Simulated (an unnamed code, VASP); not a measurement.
# GeSbTe3: VASP beside the unnamed code

The input INCAR:

```
ALGO = Normal ; EDIFF = 1E-7
EDIFFG = -0.04 ; ENCUT = 600
GGA = PE ; IBRION = 2
ISIF = 3 ; ISMEAR = 0
LASPH = T ; LCHARG = F
LREAL = F ; LWAVE = F
NELM = 100 ; NSW = 90
PREC = Accurate ; SIGMA = 0.1
```

KPOINTS

```
k-points
0
Gamma
  4 4 4
```

POSCAR

```
GeSbTe3
1.0
    4.8676460800      0.0000000000      0.0000000000
    0.0000000000      4.8676460800      0.0000000000
    0.0000000000      0.0000000000      6.8068023600
Ge Sb Te
1 1 3
Direct
    0.5000000000      0.5000000000      0.5000000000
    0.0000000000      0.0000000000      0.5000000000
    0.0000000000      0.5000000000      0.5000000000
    0.5000000000      0.0000000000      0.5000000000
    0.5000000000      0.5000000000      0.0000000000
```

Input for the unnamed code:

```yaml
crystal:
  lattice:
    - [4.86764608, 0.0, 0.0]
    - [0.0, 4.86764608, 0.0]
    - [0.0, 0.0, 6.80680236]
  atoms:
    - { symbol: Ge, position: [0.5, 0.5, 0.5] }
    - { symbol: Sb, position: [0.0, 0.0, 0.5] }
    - { symbol: Te, position: [0.0, 0.5, 0.5] }
    - { symbol: Te, position: [0.5, 0.0, 0.5] }
    - { symbol: Te, position: [0.5, 0.5, 0.0] }
basis:
  ecutwfc: 420
kpoints:
  mp_grid: { grid: [4, 4, 4] }
hamiltonian:
  xc: pbe
scf:
  occupations: { method: gaussian, width: 0.1 }
  lower_state_search: "off"
output:
  forces: true
  stress: true
  eigenvalues: true
relax:
  adjacent_minimum: "off"
  f_tol: 0.04
  max_steps: 70
  cell: { stress_tol: 0.4 }
```

Alike in both runs: task relaxation of cell and atoms; functional PBE; k mesh 4 × 4 × 4; occupations gaussian, width 0.1 eV; no spin polarisation.

|  | VASP | unnamed code |
| --- | --- | --- |
| version | VASP 6.6.1 | unnamed code |
| potentials or method | VASP PAW PBE potentials, release 64 (Ge_d, Sb, Te) | scalar-relativistic, plane waves, PAW |
| plane-wave cutoff (eV) | 600 | 420 |
| valence electrons in the cell | 37 | 77 |

|  | VASP | unnamed code | unnamed code less VASP |
| --- | --- | --- | --- |
| gap on the k mesh at the Fermi level, each at its own relaxed structure (eV) | none | none | - |
| relaxed volume (Å³/atom) | 38.20 | 38.34 | +0.143 |
| relaxed length of the cell vector where the two differ most in proportion (Å) | 5.913 | 5.927 | +0.0145 |

A gap of «none» marks a metal or a gap that the smearing closes. VASP's potentials hold 37 valence electrons a cell and the unnamed code's 77, so a difference there can come from the potentials and not from the codes.

Spin-orbit coupling is off throughout. Noted on VASP's run: the volume moved by over 15 %.

Time and hardware:

|  | VASP | unnamed code |
| --- | --- | --- |
| wall time | not given | 117 s |
| run on | 1 core | 1 thread |
| processor | Intel Xeon Platinum 8488C (Sapphire Rapids) | Intel Xeon Platinum 8259CL (Skylake/Cascade Lake) |
| launch command | `mpirun -np 1 vasp_std > vasp.out` | `dft run input.yaml --threads 1 --pin off --max-ram 2560MiB --backend cpu --events-out ev --progress --plain --runs-dir out` |

Each time is that of a single run on a host shared with other jobs, which can slow it. The unnamed code's time covers its whole relaxation, of 12 steps. The unnamed code was a development build.
